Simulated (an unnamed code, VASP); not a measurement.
## One calculation of B, two programs

Contents of INCAR:

```
  PREC = Accurate
  ENCUT = 600
  EDIFF = 1E-7
  ISMEAR = -1
  SIGMA = 0.05
  LREAL = False
  LASPH = True
  NELM = 80
  ALGO = Normal
  ISIF = 3
  LWAVE = False
  LCHARG = False
  GGA = B5
  ALDAX = 1.0
  AGGAX = 1.0
  AGGAC = 1.0
  ALDAC = 0.0
  IBRION = 2
  NSW = 60
  EDIFFG = -0.01
```

File KPOINTS:

```
regular mesh
0
Gamma
  11 11 16
```

Contents of POSCAR:

```
B
1.0
    2.3461100000      0.0000000000      0.0000000000
    0.0000000000      2.3461100000      0.0000000000
    0.0000000000      0.0000000000      1.5857900000
B
1
Direct
    0.5000000000      0.5000000000      0.5000000000
```

The input input.yaml:

```yaml
crystal:
  lattice:
    - [2.34611, 0.0, 0.0]
    - [0.0, 2.34611, 0.0]
    - [0.0, 0.0, 1.58579]
  atoms:
    - { symbol: B, position: [0.5, 0.5, 0.5] }
hamiltonian:
  xc: blyp
  pseudopotentials: { kind: paw }
kpoints:
  mp_grid: { grid: [11, 11, 16] }
scf:
  occupations: { method: fermi_dirac, width: 0.05 }
output:
  forces: true
  stress: true
  eigenvalues: true
relax:
  f_tol: 0.01
  max_steps: 40
  cell: { stress_tol: 0.05 }
```

Alike in both runs: task relaxation of cell and atoms; functional BLYP; k mesh 11 × 11 × 16; occupations fermi-dirac, width 0.05 eV; no spin polarisation.

|  | VASP | unnamed code |
| --- | --- | --- |
| version | VASP 6.6.1 | unnamed code |
| potentials or method | VASP PAW PBE potentials, release 64 (B) | unnamed-code PAW |
| plane-wave cutoff (eV) | 600 | 420 |
| valence electrons in the cell | 3 | 3 |

```csv
,VASP,unnamed code,unnamed code less VASP
"gap on the k mesh at the Fermi level, each at its own relaxed structure (eV)",none,none,-
relaxed volume (Å³/atom),10.14,10.11,-0.032
relaxed cell length with the largest relative difference (Å),2.540,2.534,-0.0054
```

VASP's potentials were made for PBE, not for BLYP. A gap of «none» marks a metal or a gap that the smearing closes.

Noted on VASP's run: the volume moved by over 15 %. Noted on the unnamed code's run: the volume moved by over 15 %; the plane-wave basis is chosen anew once the cell has moved, so the energies of steps on either side of that aren't comparable.

Time and hardware:

- unnamed code: 2 s of wall time on 2 threads of an AMD EPYC 9R45 (Zen 5), started by `dft run input.yaml --threads 2 --pin off --max-ram 5632MiB --backend cpu --events-out ev --progress --plain --runs-dir out`.

Each time is that of a single run on a shared host, so it is rough. The unnamed code's time covers its whole relaxation, of 9 steps. The unnamed code was a development build. These times show the scale of the cost.
